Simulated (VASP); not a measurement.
# Al in VASP: single point with PBE

Aim: the single point of Al with PBE.

All numbers are computed with VASP 6.6.1; they aren't measurements. Logs are shortened: lines on timing, memory, paths and dates and some standing lists are left out, and cuts for length are marked.

### Step 1. The cell of the first run

The cell holds a slab with vacuum, 5 atoms: a = 2.862 Å, b = 2.862 Å, c = 24.348 Å, α = 90.00°, β = 90.00°, γ = 120.00°.

### Step 2. Single point, PBE

The input, INCAR:

```
PREC = Accurate
ENCUT = 400
EDIFF = 1E-6
ISMEAR = -1
SIGMA = 0.05
LREAL = False
LASPH = True
NELM = 120
ALGO = Normal
ISIF = 2
LWAVE = False
LCHARG = False
GGA = PE
NBANDS = 16
GGA_COMPAT = False
NELMDL = -8
```

The input, KPOINTS:

```
Automatic mesh
0
Gamma
  11 11 1
```

The input, POSCAR:

```
Al
1.0
    2.8623399660      0.0000000000      0.0000000000
   -1.4311699830      2.4788591248      0.0000000000
    0.0000000000      0.0000000000     24.3483631827
Al
5
Direct
    0.6666666667      0.3333333333      0.3080289194
    0.3333333333      0.6666666667      0.4040144597
    0.0000000000      0.0000000000      0.5000000000
    0.6666666667      0.3333333333      0.5959855403
    0.3333333333      0.6666666667      0.6919710806
```

Potentials or basis: VASP PAW PBE potentials, release 64 (Al).

Launch:

```console
> cat potpaw_PBE.64/Al/POTCAR > POTCAR
> mpirun -np 1 vasp_std > vasp.out
```

OUTCAR:

```text
PREC = Accurate
   ENCUT = 400
   EDIFF = 1E-6
   ISMEAR = -1
   LREAL = False
   LASPH = True
   NELM = 120
   ISIF = 2
   GGA = PE
   NELMDL = -8

 ion  position               nearest neighbor table
   1  0.667  0.333  0.308-   2 2.86   2 2.86   2 2.86
   2  0.333  0.667  0.404-   1 2.86   3 2.86   1 2.86   3 2.86   3 2.86   1 2.86
   3  0.000  0.000  0.500-   2 2.86   4 2.86   2 2.86   4 2.86   4 2.86   2 2.86
   4  0.667  0.333  0.596-   5 2.86   3 2.86   5 2.86   3 2.86   3 2.86   5 2.86
   5  0.333  0.667  0.692-   4 2.86   4 2.86   4 2.86

  LATTYP: Found a hexagonal cell.
 ALAT       =     2.8623399660
 C/A-ratio  =     8.5064539754

  Lattice vectors:

 A1 = (   2.8623399660,   0.0000000000,   0.0000000000)
 A2 = (  -1.4311699830,   2.4788591248,   0.0000000000)
 A3 = (   0.0000000000,   0.0000000000,  24.3483631827)

Analysis of symmetry for initial positions (statically):
=====================================================================
 Subroutine PRICEL returns:
 Original cell was already a primitive cell.

 Routine SETGRP: Setting up the symmetry group for a
 hexagonal supercell.

 Subroutine GETGRP returns: Found 12 space group operations
 (whereof 12 operations were pure point group operations)
 out of a pool of 24 trial point group operations.

The static configuration has the point symmetry D_3d.

Analysis of symmetry for dynamics (positions and initial velocities):
=====================================================================
 Subroutine PRICEL returns:
 Original cell was already a primitive cell.

 Routine SETGRP: Setting up the symmetry group for a
 hexagonal supercell.

 Subroutine GETGRP returns: Found 12 space group operations
 (whereof 12 operations were pure point group operations)
 out of a pool of 24 trial point group operations.

The dynamic configuration has the point symmetry D_3d.

 Subroutine INISYM returns: Found 12 space group operations
 (whereof 12 operations are pure point group operations),
 and found     1 'primitive' translations

----------------------------------------------------------------------------------------

                                     Primitive cell

  volume of cell :     172.7599

  direct lattice vectors                    reciprocal lattice vectors
     2.862339966  0.000000000  0.000000000     0.349364510  0.201705694  0.000000000
    -1.431169983  2.478859125  0.000000000     0.000000000  0.403411388  0.000000000
     0.000000000  0.000000000 24.348363183     0.000000000  0.000000000  0.041070523

  length of vectors
     2.862339966  2.862339966 24.348363183     0.403411388  0.403411388  0.041070523

  position of ions in fractional coordinates (direct lattice)
     0.666666667  0.333333333  0.308028919
     0.333333333  0.666666667  0.404014460
     0.000000000  0.000000000  0.500000000
     0.666666667  0.333333333  0.595985540
     0.333333333  0.666666667  0.691971081

  ion indices of the primitive-cell ions
   primitive index   ion index
                 1           1
                 2           2
                 3           3
                 4           4
                 5           5

----------------------------------------------------------------------------------------

 KPOINTS: Automatic mesh

Automatic generation of k-mesh.
 Grid dimensions read from file:
 generate k-points for:   11   11    1

 Generating k-lattice:

  Cartesian coordinates                     Fractional coordinates (reciprocal lattice)
     0.031760410  0.018336881  0.000000000     0.090909091  0.000000000  0.000000000
     0.000000000  0.036673763  0.000000000     0.000000000  0.090909091  0.000000000
     0.000000000  0.000000000  0.041070523     0.000000000  0.000000000  1.000000000

  Length of vectors
     0.036673763  0.036673763  0.041070523

  Shift w.r.t. Gamma in fractional coordinates (k-lattice)
     0.000000000  0.000000000  0.000000000

 Subroutine IBZKPT returns following result:
 ===========================================

 Found     16 irreducible k-points:

 Following reciprocal coordinates:
            Coordinates               Weight
  0.000000  0.000000  0.000000      1.000000
  0.090909 -0.000000  0.000000      6.000000
  0.181818 -0.000000  0.000000      6.000000
  0.272727 -0.000000  0.000000      6.000000
  0.363636 -0.000000  0.000000      6.000000
  0.454545 -0.000000  0.000000      6.000000
[... 8 lines left out ...]
  0.272727  0.272727  0.000000      6.000000
  0.363636  0.272727  0.000000      6.000000
   k-points           NKPTS =     16   k-points in BZ     NKDIM =     16   number of bands    NBANDS=     16
   number of dos      NEDOS =    301   number of ions     NIONS =      5
   total plane-waves  NPLWV =  64000
   dimension x,y,z NGX =    20 NGY =   20 NGZ =  160
   dimension x,y,z NGXF=    40 NGYF=   40 NGZF=  320
   ions per type =               5
   NGX,Y,Z   is equivalent  to a cutoff of  11.62, 11.62, 10.92 a.u.
   NGXF,Y,Z  is equivalent  to a cutoff of  23.23, 23.23, 21.85 a.u.
 SYSTEM =  unknown system
   PREC   = accura    normal or accurate (medium, high low for compatibility)
   ISTART =      0    job   : 0-new  1-cont  2-samecut
   ICHARG =      2    charge: 1-file 2-atom 10-const
   ISPIN  =      1    spin polarized calculation?
   LNONCOLLINEAR =      F non collinear calculations
   LSORBIT =      F    spin-orbit coupling
   LASPH  =      T    aspherical Exc in radial PAW
   ENCUT  =  400.0 eV  29.40 Ry    5.42 a.u.   4.67  4.67 39.71*2*pi/ulx,y,z
   NELM   =    120;   NELMIN=  2; NELMDL= -8     # of ELM steps
   EDIFF  = 0.1E-05   stopping-criterion for ELM
   LREAL  =      F    real-space projection
   EDIFFG = 0.1E-04   stopping-criterion for IOM
   NSW    =      0    number of steps for IOM
   IBRION =     -1    ionic relax: 0-MD 1-quasi-New 2-CG
   NFREE  =      0    steps in history (QN), initial steepest desc. (CG)
   ISIF   =      2    stress and relaxation
   ISYM   =      2    0-nonsym 1-usesym 2-fastsym
   POTIM  = 0.5000    time-step for ionic-motion
   TEBEG  =    0.0;   TEEND  =   0.0 temperature during run
   PSTRESS=    0.0 pullay stress
   NELECT =      15.0000    total number of electrons
   NUPDOWN=      -1.0000    fix difference up-down
   EMIN   =  10.00;   EMAX   =-10.00  energy-range for DOS
   EFERMI =   0.00;   METHOD = LEGACY
   ISMEAR =    -1;   SIGMA  =   0.05  broadening in eV -4-tet -1-fermi 0-gaus
   EFERMI_NEDOS =   21; number of points for ismear=-14 and -15
   IALGO  =     38    algorithm
   IMIX   =      4    mixing-type and parameters
     AMIX     =   0.40;   BMIX     =  1.00
     AMIX_MAG =   1.60;   BMIX_MAG =  1.00
  volume/ion in A,a.u.               =      34.55       233.17
  Fermi-wavevector in a.u.,A,eV,Ry     =   0.724921  1.369903  7.150013  0.525511
  Thomas-Fermi vector in A             =   1.815513
   LORBIT       =      0    0 simple, 1 ext, 2 COOP (PROOUT), +10 PAW based schemes
   GGA     = PE    functional components
   LHFCALC =     F    Hartree Fock is set to
   AEXX    =    0.0000 exact exchange contribution
   IVDW    =     0    specifies the selected vdW correction
   LEPSILON=     F    determine dielectric tensor
   LRPA    =     F    only Hartree local field effects (RPA)
 non-spin polarized calculation
  energy-cutoff  :      400.00
  volume of cell :      172.76
 maximum number of plane-waves:      3165
 NGX is ok and might be reduce to    20

 number of electron      15.0000000 magnetization

 Free energy of the ion-electron system (eV)
  ---------------------------------------------------
  ext. energy  EPLUGINS =         0.00000000
  ---------------------------------------------------
  free energy    TOTEN  =       -17.99143059 eV

  energy without entropy =      -17.97010853  energy(sigma->0) =      -17.98076956

 E-fermi :   1.7830     XC(G=0):  -5.6451

 val. band max:        1.7792071085   @ k =   0.2727   0.0909   0.0000
 cond. band min:       1.8683125225   @ k =   0.1818   0.0909   0.0000
 fundamental gap:      0.0891054140
 Fermi energy:         1.7830296510

 k-point     1 :       0.0000    0.0000    0.0000
  band No.  band energies     occupation
      1      -9.1071      2.00000
      2      -8.4006      2.00000
      3      -7.2951      2.00000
      4      -5.7601      2.00000
      5      -3.8585      2.00000
      6      -1.8178      2.00000
[... 8 lines left out ...]
     15      10.5437      0.00000
     16      12.6844      0.00000

 k-point     2 :       0.0909   -0.0000    0.0000
  band No.  band energies     occupation
      1      -8.9083      2.00000
      2      -8.2027      2.00000
      3      -7.0984      2.00000
      4      -5.5647      2.00000
      5      -3.6633      2.00000
      6      -1.6313      2.00000
[... 8 lines left out ...]
     15      10.2247      0.00000
     16      10.6526      0.00000

 k-point     3 :       0.1818   -0.0000    0.0000
  band No.  band energies     occupation
      1      -8.3139      2.00000
      2      -7.6105      2.00000
      3      -6.5098      2.00000
      4      -4.9805      2.00000
      5      -3.0806      2.00000
      6      -1.0732      2.00000
[... 8 lines left out ...]
     15       8.4992      0.00000
     16       8.7232      0.00000

 k-point     4 :       0.2727   -0.0000    0.0000
  band No.  band energies     occupation
      1      -7.3286      2.00000
      2      -6.6292      2.00000
      3      -5.5348      2.00000
      4      -4.0138      2.00000
      5      -2.1223      2.00000
      6      -0.1513      2.00000
[... 8 lines left out ...]
     15       7.7688      0.00000
     16       8.0741      0.00000

 k-point     5 :       0.3636   -0.0000    0.0000
  band No.  band energies     occupation
      1      -5.9606      2.00000
      2      -5.2672      2.00000
      3      -4.1830      2.00000
      4      -2.6798      2.00000
      5      -0.8520      2.00000
      6       0.2893      2.00000
[... 8 lines left out ...]
     15       7.8179      0.00000
     16       7.9150      0.00000

 k-point     6 :       0.4545   -0.0000    0.0000
  band No.  band energies     occupation
      1      -4.2221      2.00000
      2      -3.5386      2.00000
      3      -2.4818      2.00000
      4      -2.1316      2.00000
      5      -1.5032      2.00000
      6      -1.0372      2.00000
[... 8 lines left out ...]
     15       7.5006      0.00000
     16       7.5756      0.00000
[... 115 lines left out ...]
 k-point    13 :       0.2727    0.1818    0.0000
  band No.  band energies     occupation
      1      -5.3784      2.00000
      2      -4.6876      2.00000
      3      -3.6083      2.00000
      4      -2.1136      2.00000
      5      -0.3059      2.00000
      6       0.8377      2.00000
[... 8 lines left out ...]
     15       6.0380      0.00000
     16       6.3152      0.00000

 k-point    14 :       0.3636    0.1818    0.0000
  band No.  band energies     occupation
      1      -3.6474      2.00000
      2      -2.9673      2.00000
      3      -1.9189      2.00000
      4      -1.5654      2.00000
      5      -0.9442      2.00000
      6      -0.4881      2.00000
[... 8 lines left out ...]
     15       5.4965      0.00000
     16       5.8688      0.00000

 k-point    15 :       0.2727    0.2727    0.0000
  band No.  band energies     occupation
      1      -3.8382      2.00000
      2      -3.1560      2.00000
      3      -2.0960      2.00000
      4      -0.6634      2.00000
      5       0.2720      2.00000
      6       0.2776      2.00000
[... 8 lines left out ...]
     15       5.4942      0.00000
     16       5.5687      0.00000

 k-point    16 :       0.3636    0.2727    0.0000
  band No.  band energies     occupation
      1      -1.9619      2.00000
      2      -1.9234      2.00000
      3      -1.2995      2.00000
      4      -1.2546      2.00000
      5      -0.4104      2.00000
      6      -0.1329      2.00000
[... 8 lines left out ...]
     15       4.9834      0.00000
     16       5.2497      0.00000

------------------------ aborting loop because EDIFF is reached ----------------------------------------

  FORCE on cell =-STRESS in cart. coord.  units (eV):
  Direction    XX          YY          ZZ          XY          YZ          ZX
  --------------------------------------------------------------------------------------
  -------------------------------------------------------------------------------------
  Total       -1.3177318     -1.3177318      0.0832008      0.0000000     -0.0000000      0.0000000
  in kB      -12.2206632    -12.2206632      0.7716057      0.0000000     -0.0000000      0.0000000
  external PRESSURE =      -7.8899069 kB  Pullay stress =       0.0000000 kB

 VOLUME and BASIS-vectors are now :
 -----------------------------------------------------------------------------
  energy-cutoff  :      400.00
  volume of cell :      172.76
      direct lattice vectors                 reciprocal lattice vectors
     2.862339966  0.000000000  0.000000000     0.349364510  0.201705694  0.000000000
    -1.431169983  2.478859125  0.000000000     0.000000000  0.403411388  0.000000000
     0.000000000  0.000000000 24.348363183     0.000000000  0.000000000  0.041070523

 POSITION                                       TOTAL-FORCE (eV/Angst)
 -----------------------------------------------------------------------------------
      1.43117      0.82629      7.50000        -0.000000      0.000000     -0.055453
     -0.00000      1.65257      9.83709         0.000000     -0.000000      0.090526
      0.00000      0.00000     12.17418         0.000000      0.000000      0.000000
      1.43117      0.82629     14.51127         0.000000      0.000000     -0.090526
     -0.00000      1.65257     16.84836        -0.000000     -0.000000      0.055453
 -----------------------------------------------------------------------------------
    total drift:                                0.000000      0.000000      0.000000

  FREE ENERGIE OF THE ION-ELECTRON SYSTEM (eV)
  ---------------------------------------------------
  free  energy   TOTEN  =       -17.9914305897 eV

  energy  without entropy=      -17.9701085342  energy(sigma->0) =      -17.98076956
```

Run time: 63 s. Hardware: 1 thread of Intel Xeon (Emerald Rapids), shared host; peak memory 0.23 GiB.

What came out:

```yaml
Free_energy: -17.9914 eV
Largest_force: 0.091 eV/Å
Band_gap_on_the_k_mesh: zero (an odd number of electrons rules out a gap without spin polarisation)
```

Forces in eV/Å, atoms in the order of the input:
```
Al   0.000  0.000 -0.055
Al   0.000  0.000  0.091
Al   0.000  0.000  0.000
Al   0.000  0.000 -0.091
Al   0.000  0.000  0.055
```

Caveat: there is no dipole correction, which matters where the two faces differ.

The gap in the log of VASP goes by the Fermi energy; the results here count the filled bands.